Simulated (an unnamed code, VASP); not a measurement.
One calculation of Zr2N, two programs

```
CELL_PARAMETERS angstrom
5.41300 0.00000 0.00000
0.00000 5.41300 0.00000
0.00000 0.00000 3.30779
ATOMIC_POSITIONS crystal
Zr 0.29613 0.29613 0.00000
Zr 0.70387 0.70387 0.00000
Zr 0.79613 0.20387 0.50000
Zr 0.20387 0.79613 0.50000
N 0.00000 0.00000 0.00000
N 0.50000 0.50000 0.50000
```

Alike in both runs: task relaxation of cell and atoms; functional PBEsol; k mesh 4 × 4 × 6; occupations gaussian, width 0.1 eV; no spin polarisation.

|  | VASP | unnamed code |
| --- | --- | --- |
| version | VASP 6.6.1 | unnamed code |
| potentials or method | VASP PAW PBE potentials, release 64 (Zr_sv, N) | scalar-relativistic, plane waves, PAW |
| plane-wave cutoff (eV) | 600 | 420 |
| valence electrons in the cell | 58 | 58 |

|  | VASP | unnamed code | unnamed code less VASP |
| --- | --- | --- | --- |
| gap on the k mesh at the Fermi level, each at its own relaxed structure (eV) | none | none | - |
| relaxed volume (Å³/atom) | 15.74 | 15.72 | -0.021 |
| relaxed length of the cell vector where the two differ most in proportion (Å) | 5.372 | 5.370 | -0.0024 |

VASP's potentials were made for PBE, not for PBEsol. A gap of «none» marks a metal or a gap that the smearing closes.

Run times:

|  | VASP | unnamed code |
| --- | --- | --- |
| wall time | not given | 36 s |
| run on | 1 core | 1 thread |
| processor | AMD EPYC 9R45 (Zen 5) | Arm Neoverse V1 |
| launch command | `mpirun -np 1 vasp_std > vasp.out` | `dft run input.yaml --threads 1 --pin off --max-ram 2560MiB --backend cpu --events-out ev --progress --plain --runs-dir out` |

Each time is that of a single run on a host shared with other jobs, which can slow it. The unnamed code's time covers its whole relaxation, of 7 steps. The unnamed code was a development build. These times show the scale of the cost.
